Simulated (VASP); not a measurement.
A run of VASP 6.6.1:

File POSCAR:

```
AlP
1.0
    0.0000000000      2.8554778772      2.8554778772
    2.8554778772      0.0000000000      2.8554778772
    2.8554778772      2.8554778772      0.0000000000
P Al
1 1
Direct
    0.7500000000      0.7500000000      0.7500000000
    0.0000000000      0.0000000000      0.0000000000
```

INCAR.step1

```
PREC     = Accurate       # precision mode
ENCUT    = 400            # plane-wave cutoff, eV
EDIFF    = 1E-5           # SCF threshold, eV
ISMEAR   = 0              # smearing method
SIGMA    = 0.02           # smearing width, eV
LREAL    = F              # projectors in reciprocal space
LASPH    = T              # aspherical terms in the spheres
NELM     = 120            # most SCF steps
ALGO     = Normal         # electronic algorithm
ISIF     = 2              # what is computed and relaxed
LWAVE    = T              # write WAVECAR
NBANDS   = 11             # bands
GGA      = PE             # functional
GGA_COMPAT= F
```

INCAR.step2

```
PREC     = Accurate       # precision mode
ENCUT    = 400            # plane-wave cutoff, eV
EDIFF    = 1E-6           # SCF threshold, eV
ISMEAR   = 0              # smearing method
SIGMA    = 0.02           # smearing width, eV
LREAL    = F              # projectors in reciprocal space
LASPH    = T              # aspherical terms in the spheres
NELM     = 120            # most SCF steps
ALGO     = Normal         # electronic algorithm
ISIF     = 2              # what is computed and relaxed
LWAVE    = F              # write WAVECAR
LCHARG   = T              # write CHGCAR
GGA      = PE             # functional
LHFCALC  = T              # exact exchange
AEXX     = 0.25           # exact-exchange fraction
HFSCREEN = 0.3            # screening, 1/A
PRECFOCK = Normal       
LELF     = T              # ELF
LVHAR    = T            
NBANDS   = 11             # bands
ISTART   = 1            
GGA_COMPAT= F
```

KPOINTS

```
regular mesh
0
Gamma
  5 5 5
```

Potentials or basis: VASP PAW PBE potentials, release 64 (P, Al).

The run is started by

```sh
$ cat potpaw_PBE.64/P/POTCAR potpaw_PBE.64/Al/POTCAR > POTCAR
$ cp INCAR.step1 INCAR
$ mpirun -np 1 vasp_std > vasp.out
$ cp INCAR.step2 INCAR
$ mpirun -np 1 vasp_std > vasp.out
```

Hardware: 1 thread of Intel Xeon 8259CL, on a shared host.

Problem. Estimate the wall time of this run.

Solution. Wall time 5.7 min on 1 thread of Intel Xeon 8259CL (shared host), peak memory 0.25 GiB. Counts: k points 10.
